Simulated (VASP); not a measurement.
# Te in VASP: further runs

Te is run at these levels: PBE; tasks: single point, relaxation of cell and atoms.

Everything below comes from runs of VASP 6.6.1. Logs are shortened: lines on timing, memory, paths and dates and some standing lists are left out, and cuts for length are marked.

### 1 The cell of the first run

Symmetry: Fm-3m, No. 225, cubic system. Conventional cell: a = 4.834 Å, b = 4.834 Å, c = 4.834 Å, α = 90.00°, β = 90.00°, γ = 90.00°. Within 4.5 Å of Te (site symmetry m-3m) lie 12 Te at 3.42 Å.

This isn't the form of Te at room conditions, which is trigonal, of chains.

### 2 Single point, PBE

INCAR

```
ALGO = Normal ; EDIFF = 1E-7
ENCUT = 520 ; GGA = PE
ISIF = 2 ; ISMEAR = -1
LASPH = True ; LCHARG = False
LREAL = False ; LWAVE = False
NBANDS = 9 ; NELM = 100
PREC = Accurate ; SIGMA = 0.05
```

KPOINTS

```
k-points
0
Gamma
  14 14 14
```

POSCAR

```
Te
1.0
    0.0000000000      2.4170804665      2.4170804665
    2.4170804665      0.0000000000      2.4170804665
    2.4170804665      2.4170804665      0.0000000000
Te
1
Direct
    0.0000000000      0.0000000000      0.0000000000
```

Potentials or basis: VASP PAW PBE potentials, release 64 (Te).

On the command line:

```sh
$ cat potpaw_PBE.64/Te/POTCAR > POTCAR
$ mpirun -np 1 vasp_std > vasp.out
```

OUTCAR:

```text
EDIFF = 1E-7
   ENCUT = 520
   GGA = PE
   ISIF = 2
   ISMEAR = -1
   LASPH = True
   LREAL = False
   NELM = 100
   PREC = Accurate

 ion  position               nearest neighbor table
   1  0.000  0.000  0.000-

  LATTYP: Found a face centered cubic cell.
 ALAT       =     4.8341609330

  Lattice vectors:

 A1 = (   0.0000000000,   2.4170804665,   2.4170804665)
 A2 = (   2.4170804665,   0.0000000000,   2.4170804665)
 A3 = (   2.4170804665,   2.4170804665,   0.0000000000)

Analysis of symmetry for initial positions (statically):
=====================================================================
 Subroutine PRICEL returns:
 Original cell was already a primitive cell.

 Routine SETGRP: Setting up the symmetry group for a
 face centered cubic supercell.

 Subroutine GETGRP returns: Found 48 space group operations
 (whereof 48 operations were pure point group operations)
 out of a pool of 48 trial point group operations.

The static configuration has the point symmetry O_h .

Analysis of symmetry for dynamics (positions and initial velocities):
=====================================================================
 Subroutine PRICEL returns:
 Original cell was already a primitive cell.

 Routine SETGRP: Setting up the symmetry group for a
 face centered cubic supercell.

 Subroutine GETGRP returns: Found 48 space group operations
 (whereof 48 operations were pure point group operations)
 out of a pool of 48 trial point group operations.

The dynamic configuration has the point symmetry O_h .

 Subroutine INISYM returns: Found 48 space group operations
 (whereof 48 operations are pure point group operations),
 and found     1 'primitive' translations

----------------------------------------------------------------------------------------

                                     Primitive cell

  volume of cell :      28.2425

  direct lattice vectors                    reciprocal lattice vectors
     0.000000000  2.417080466  2.417080466    -0.206861131  0.206861131  0.206861131
     2.417080466  0.000000000  2.417080466     0.206861131 -0.206861131  0.206861131
     2.417080466  2.417080466  0.000000000     0.206861131  0.206861131 -0.206861131

  length of vectors
     3.418267977  3.418267977  3.418267977     0.358293990  0.358293990  0.358293990

  position of ions in fractional coordinates (direct lattice)
     0.000000000  0.000000000  0.000000000

  ion indices of the primitive-cell ions
   primitive index   ion index
                 1           1

----------------------------------------------------------------------------------------

 KPOINTS: k-points

Automatic generation of k-mesh.
 Grid dimensions read from file:
 generate k-points for:   14   14   14

 Generating k-lattice:

  Cartesian coordinates                     Fractional coordinates (reciprocal lattice)
    -0.014775795  0.014775795  0.014775795     0.071428571  0.000000000  0.000000000
     0.014775795 -0.014775795  0.014775795     0.000000000  0.071428571  0.000000000
     0.014775795  0.014775795 -0.014775795     0.000000000  0.000000000  0.071428571

  Length of vectors
     0.025592428  0.025592428  0.025592428

  Shift w.r.t. Gamma in fractional coordinates (k-lattice)
     0.000000000  0.000000000  0.000000000

 Subroutine IBZKPT returns following result:
 ===========================================

 Found    104 irreducible k-points:

 Following reciprocal coordinates:
            Coordinates               Weight
  0.000000  0.000000  0.000000      1.000000
  0.071429  0.000000  0.000000      8.000000
  0.142857  0.000000  0.000000      8.000000
  0.214286  0.000000  0.000000      8.000000
  0.285714  0.000000  0.000000      8.000000
  0.357143  0.000000  0.000000      8.000000
[... 16 lines left out ...]
  0.214286  0.142857  0.000000     24.000000
  0.285714  0.142857  0.000000     24.000000
 [... further k-points ...]
   k-points           NKPTS =    104   k-points in BZ     NKDIM =    104   number of bands    NBANDS=      9
   number of dos      NEDOS =    301   number of ions     NIONS =      1
   total plane-waves  NPLWV =  21952
   dimension x,y,z NGX =    28 NGY =   28 NGZ =   28
   dimension x,y,z NGXF=    56 NGYF=   56 NGZF=   56
   ions per type =               1
   NGX,Y,Z   is equivalent  to a cutoff of  13.62, 13.62, 13.62 a.u.
   NGXF,Y,Z  is equivalent  to a cutoff of  27.24, 27.24, 27.24 a.u.
 SYSTEM =  unknown system
   PREC   = accura    normal or accurate (medium, high low for compatibility)
   ISTART =      0    job   : 0-new  1-cont  2-samecut
   ICHARG =      2    charge: 1-file 2-atom 10-const
   ISPIN  =      1    spin polarized calculation?
   LNONCOLLINEAR =      F non collinear calculations
   LSORBIT =      F    spin-orbit coupling
   LASPH  =      T    aspherical Exc in radial PAW
   ENCUT  =  520.0 eV  38.22 Ry    6.18 a.u.   6.36  6.36  6.36*2*pi/ulx,y,z
   NELM   =    100;   NELMIN=  2; NELMDL= -5     # of ELM steps
   EDIFF  = 0.1E-06   stopping-criterion for ELM
   LREAL  =      F    real-space projection
   EDIFFG = 0.1E-05   stopping-criterion for IOM
   NSW    =      0    number of steps for IOM
   IBRION =     -1    ionic relax: 0-MD 1-quasi-New 2-CG
   NFREE  =      0    steps in history (QN), initial steepest desc. (CG)
   ISIF   =      2    stress and relaxation
   ISYM   =      2    0-nonsym 1-usesym 2-fastsym
   POTIM  = 0.5000    time-step for ionic-motion
   TEBEG  =    0.0;   TEEND  =   0.0 temperature during run
   PSTRESS=    0.0 pullay stress
   NELECT =       6.0000    total number of electrons
   NUPDOWN=      -1.0000    fix difference up-down
   EMIN   =  10.00;   EMAX   =-10.00  energy-range for DOS
   EFERMI =   0.00;   METHOD = LEGACY
   ISMEAR =    -1;   SIGMA  =   0.05  broadening in eV -4-tet -1-fermi 0-gaus
   EFERMI_NEDOS =   21; number of points for ismear=-14 and -15
   IALGO  =     38    algorithm
   IMIX   =      4    mixing-type and parameters
     AMIX     =   0.40;   BMIX     =  1.00
     AMIX_MAG =   1.60;   BMIX_MAG =  1.00
  volume/ion in A,a.u.               =      28.24       190.59
  Fermi-wavevector in a.u.,A,eV,Ry     =   0.976842  1.845963 12.982944  0.954219
  Thomas-Fermi vector in A             =   2.107492
   LORBIT       =      0    0 simple, 1 ext, 2 COOP (PROOUT), +10 PAW based schemes
   GGA     = PE    functional components
   LHFCALC =     F    Hartree Fock is set to
   AEXX    =    0.0000 exact exchange contribution
   IVDW    =     0    specifies the selected vdW correction
   LEPSILON=     F    determine dielectric tensor
   LRPA    =     F    only Hartree local field effects (RPA)
 non-spin polarized calculation
  energy-cutoff  :      520.00
  volume of cell :       28.24
 maximum number of plane-waves:       778
 NGX is ok and might be reduce to    28
   NGX = 13   NGY = 13   NGZ = 13

 number of electron       6.0000000 magnetization

 Free energy of the ion-electron system (eV)
  ---------------------------------------------------
  ext. energy  EPLUGINS =         0.00000000
  ---------------------------------------------------
  free energy    TOTEN  =        -2.72871960 eV

  energy without entropy =       -2.71831266  energy(sigma->0) =       -2.72351613

 E-fermi :   7.8890     XC(G=0): -10.1244

 val. band max:        7.8791627465   @ k =  -0.4286   0.2857   0.0714
 cond. band min:       7.8928313544   @ k =  -0.4286   0.2857   0.1429
 fundamental gap:      0.0136686079
 Fermi energy:         7.8890379164

 k-point     1 :       0.0000    0.0000    0.0000
  band No.  band energies     occupation
      1      -5.9868      2.00000
      2      10.9426      0.00000
      3      10.9426      0.00000
      4      10.9426      0.00000
      5      17.4112      0.00000
      6      17.4112      0.00000
      7      17.4112      0.00000
      8      17.6868      0.00000
      9      18.4584      0.00000

 k-point     2 :       0.0714    0.0000    0.0000
  band No.  band energies     occupation
      1      -5.8985      2.00000
      2      10.2160      0.00000
      3      10.8532      0.00000
      4      10.8532      0.00000
      5      16.7496      0.00000
      6      17.5823      0.00000
      7      17.5823      0.00000
      8      18.1793      0.00000
      9      19.6023      0.00000

 k-point     3 :       0.1429    0.0000    0.0000
  band No.  band energies     occupation
      1      -5.6361      2.00000
      2       8.6090      0.00000
      3      10.6236      0.00000
      4      10.6236      0.00000
      5      16.0455      0.00000
      6      17.9500      0.00000
      7      17.9500      0.00000
      8      19.2611      0.00000
      9      20.2946      0.00000

 k-point     4 :       0.2143    0.0000    0.0000
  band No.  band energies     occupation
      1      -5.2096      2.00000
      2       6.7792      2.00000
      3      10.3335      0.00000
      4      10.3335      0.00000
      5      15.5378      0.00000
      6      17.9749      0.00000
      7      17.9749      0.00000
      8      19.8950      0.00000
      9      20.2647      0.00000
[... 205 lines left out ...]
 k-point    22 :       0.1429    0.1429    0.0000
  band No.  band energies     occupation
      1      -5.5184      2.00000
      2       9.1757      0.00000
      3       9.8226      0.00000
      4       9.8226      0.00000
      5      15.1437      0.00000
      6      17.3154      0.00000
      7      19.0989      0.00000
      8      19.0989      0.00000
      9      20.3574      0.00000

 k-point    23 :       0.2143    0.1429    0.0000
  band No.  band energies     occupation
      1      -5.2031      2.00000
      2       7.8781      1.10879
      3       9.4168      0.00000
      4       9.6007      0.00000
      5      14.9032      0.00000
      6      16.4706      0.00000
      7      19.1352      0.00000
      8      19.6630      0.00000
      9      21.7687      0.00000

 k-point    24 :       0.2857    0.1429    0.0000
  band No.  band energies     occupation
      1      -4.7325      2.00000
      2       6.2417      2.00000
      3       9.1023      0.00000
      4       9.2357      0.00000
      5      14.8811      0.00000
      6      16.2973      0.00000
      7      18.9018      0.00000
      8      19.5547      0.00000
      9      22.1031      0.00000

 [... further k-points ...]

------------------------ aborting loop because EDIFF is reached ----------------------------------------

  FORCE on cell =-STRESS in cart. coord.  units (eV):
  Direction    XX          YY          ZZ          XY          YZ          ZX
  --------------------------------------------------------------------------------------
  -------------------------------------------------------------------------------------
  Total       -0.0186225     -0.0186225     -0.0186225      0.0000000      0.0000000      0.0000000
  in kB       -1.0564418     -1.0564418     -1.0564418      0.0000000      0.0000000      0.0000000
  external PRESSURE =      -1.0564418 kB  Pullay stress =       0.0000000 kB

 VOLUME and BASIS-vectors are now :
 -----------------------------------------------------------------------------
  energy-cutoff  :      520.00
  volume of cell :       28.24
      direct lattice vectors                 reciprocal lattice vectors
     0.000000000  2.417080466  2.417080466    -0.206861131  0.206861131  0.206861131
     2.417080466  0.000000000  2.417080466     0.206861131 -0.206861131  0.206861131
     2.417080466  2.417080466  0.000000000     0.206861131  0.206861131 -0.206861131

 POSITION                                       TOTAL-FORCE (eV/Angst)
 -----------------------------------------------------------------------------------
      0.00000      0.00000      0.00000         0.000000      0.000000     -0.000000
 -----------------------------------------------------------------------------------
    total drift:                                0.000000      0.000000      0.000000

  FREE ENERGIE OF THE ION-ELECTRON SYSTEM (eV)
  ---------------------------------------------------
  free  energy   TOTEN  =        -2.7287196029 eV

  energy  without entropy=       -2.7183126576  energy(sigma->0) =       -2.72351613
```

Run time: 44 s. Hardware: 1 thread of Intel Xeon 8259CL, shared host; peak memory 0.17 GiB.

What came out:

```
Free energy            : -2.7287 eV
Pressure               : -0.1 GPa
Band gap on the k mesh : zero (bands 3 and 4 overlap by 5.10 eV)
```

Levels at points of the mesh, in eV from the Fermi level:
```
           k point  band 1  band 2  band 3  band 4  band 5  band 6  band 7  band 8
(0.00, 0.00, 0.00)  -13.88    3.05    3.05    3.05    9.52    9.52    9.52    9.80
(0.50, 0.00, 0.00)  -11.00   -6.03    1.75    1.75    6.97    8.76    8.76    9.98
(0.50, 0.50, 0.00)   -9.85   -5.30   -0.79   -0.79    3.80    4.43   18.20   18.94
```

Caveat: spin-orbit coupling is left out, which moves the levels of the heavy elements.

### 3 Relaxation of cell and atoms, PBE

This run uses another cell than the first one, of 16.58 Å³/atom.

INCAR

```
PREC     = Accurate       # precision mode
ENCUT    = 600            # plane-wave cutoff, eV
EDIFF    = 1E-7           # SCF threshold, eV
ISMEAR   = -1             # smearing method
SIGMA    = 0.05           # smearing width, eV
LREAL    = F              # projectors in reciprocal space
LASPH    = T              # aspherical terms in the spheres
NELM     = 80             # most SCF steps
ALGO     = Normal         # electronic algorithm
ISIF     = 3              # what is computed and relaxed
LWAVE    = F              # write WAVECAR
LCHARG   = F              # write CHGCAR
GGA      = PE             # functional
IBRION   = 2              # ionic algorithm
NSW      = 100            # ionic steps
EDIFFG   = -0.005         # ionic threshold
```

KPOINTS

```
regular mesh
0
Gamma
  14 14 14
```

POSCAR

```
Te
1.0
    0.0000000000      2.0237150019      2.0237150019
    2.0237150019      0.0000000000      2.0237150019
    2.0237150019      2.0237150019      0.0000000000
Te
1
Direct
    0.0000000000      0.0000000000      0.0000000000
```

Potentials or basis: VASP PAW PBE potentials, release 64 (Te).

On the command line:

```sh
$ cat potpaw_PBE.64/Te/POTCAR > POTCAR
$ mpirun -np 1 vasp_std > vasp.out
```

Wall time 94 s (1 thread of Intel Xeon 8259CL, shared host); peak memory 0.15 GiB.

The run converged. Its results:

```
Free energy                           : -2.7281 eV
Relaxed volume                        : 28.18 Å³/atom
Relaxed cell                          : a = 3.416 Å, b = 3.416 Å, c = 3.416 Å, α = 60.00°, β = 60.00°, γ = 60.00°
Space group after relaxing (to 0.1 Å) : Fm-3m (No. 225)
Energy gained by relaxing             : 2216.3 meV/atom
Ionic steps                           : 8
Pressure after relaxing               : 0.0 GPa
Band gap on the k mesh                : zero (bands 3 and 4 overlap by 5.12 eV)
```

Step by step:
```csv
step,energy change (eV),largest force (eV/Å),pressure (GPa),volume (Å³)
1,0.0000,0.0000,101.20,16.58
2,-1.0644,0.0000,-6.06,56.52
3,-2.2029,0.0000,-2.55,29.78
4,-2.2117,0.0000,-1.56,29.10
5,-2.2163,0.0000,0.09,28.13
6,-2.2160,0.0000,-0.41,28.40
7,-2.2163,0.0000,0.06,28.15
8,-2.2163,0.0000,0.00,28.18
```

Final structure:
```
CELL_PARAMETERS angstrom
0.00000 2.41530 2.41530
2.41530 0.00000 2.41530
2.41530 2.41530 0.00000
ATOMIC_POSITIONS crystal
Te 0.00000 0.00000 0.00000
```

Levels at points of the mesh, in eV from the Fermi level:
| k point | band 1 | band 2 | band 3 | band 4 | band 5 | band 6 | band 7 |
| --- | --- | --- | --- | --- | --- | --- | --- |
| (0.00, 0.00, 0.00) | -13.89 | 3.07 | 3.07 | 3.07 | 9.53 | 9.53 | 9.82 |
| (0.50, 0.00, 0.00) | -11.01 | -6.05 | 1.75 | 1.75 | 6.98 | 8.76 | 8.76 |
| (0.50, 0.50, 0.00) | -9.85 | -5.32 | -0.79 | -0.79 | 3.79 | 4.43 | 18.22 |

Caveat: the volume moved by over 15 % at a fixed basis, so the end points are rough; spin-orbit coupling is left out, which moves the levels of the heavy elements.

[end of part 1 of 2]

The gap in the log of VASP goes by the Fermi energy; the results here count the filled bands.